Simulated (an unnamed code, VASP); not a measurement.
**BeI: VASP beside the unnamed code**

INCAR

```
SYSTEM = BeI
ALGO = Normal
EDIFF = 1E-6
EDIFFG = -0.04
ENCUT = 600
GGA = PE
IBRION = 2
ISIF = 3
ISMEAR = 0
LASPH = .True.
LCHARG = .False.
LREAL = .False.
LWAVE = .False.
NELM = 60
NSW = 90
PREC = Accurate
SIGMA = 0.1
```

The input KPOINTS:

```
k-points
0
Gamma
  6 6 6
  0 0 0
```

The input POSCAR:

```
BeI
1.0
    2.4440369700      1.4110654000      4.0267699600
   -2.4440369700      1.4110654000      4.0267699600
    0.0000000000     -2.8221308000      4.0267699600
Be I
1 1
Direct
    0.5000000000      0.5000000000      0.5000000000
    0.0000000000      0.0000000000      0.0000000000
```

Input for the unnamed code:

```yaml
crystal:
  lattice:
    - [2.44403697, 1.4110654, 4.02676996]
    - [-2.44403697, 1.4110654, 4.02676996]
    - [0.0, -2.8221308, 4.02676996]
  atoms:
    - { symbol: Be, position: [0.5, 0.5, 0.5] }
    - { symbol: I, position: [0.0, 0.0, 0.0] }
basis:
  ecutwfc: 420
kpoints:
  mp_grid: { grid: [6, 6, 6] }
hamiltonian:
  xc: pbe
scf:
  occupations: { method: gaussian, width: 0.1 }
  lower_state_search: "off"
output:
  forces: true
  stress: true
  eigenvalues: true
relax:
  adjacent_minimum: "off"
  f_tol: 0.04
  max_steps: 70
  cell: { stress_tol: 0.4 }
```

Alike in both runs: task relaxation of cell and atoms; functional PBE; k mesh 6 × 6 × 6; occupations gaussian, width 0.1 eV; no spin polarisation.

|  | VASP | unnamed code |
| --- | --- | --- |
| version | VASP 6.6.1 | unnamed code |
| potentials or method | VASP PAW PBE potentials, release 64 (Be, I), cutoff 600 eV | scalar-relativistic, plane waves, PAW |
| valence electrons in the cell | 9 | 19 |

```tsv
	VASP	unnamed code	unnamed code less VASP
gap on the k mesh at the Fermi level, each at its own relaxed structure (eV)	none	none	-
relaxed volume (Å³/atom)	21.75	21.48	-0.266
relaxed cell length with the largest relative difference (Å)	3.952	3.937	-0.0145
```

A gap of «none» marks a metal or a gap that the smearing closes. VASP's potentials hold 9 valence electrons a cell and the unnamed code's 19, so a difference there can come from the potentials and not from the codes.

Neither program's run includes spin-orbit coupling. Noted on VASP's run: the volume moved by over 15 %.

How long it took:

- unnamed code: 14 s of wall time on 1 thread of an Arm Neoverse V2, started by `dft run input.yaml --threads 1 --pin off --max-ram 2048MiB --backend cpu --events-out ev --progress --plain --runs-dir out`.

Each run was timed once on a shared host, so it is rough. The unnamed code's time covers its whole relaxation, of 7 steps. The unnamed code was a development build.
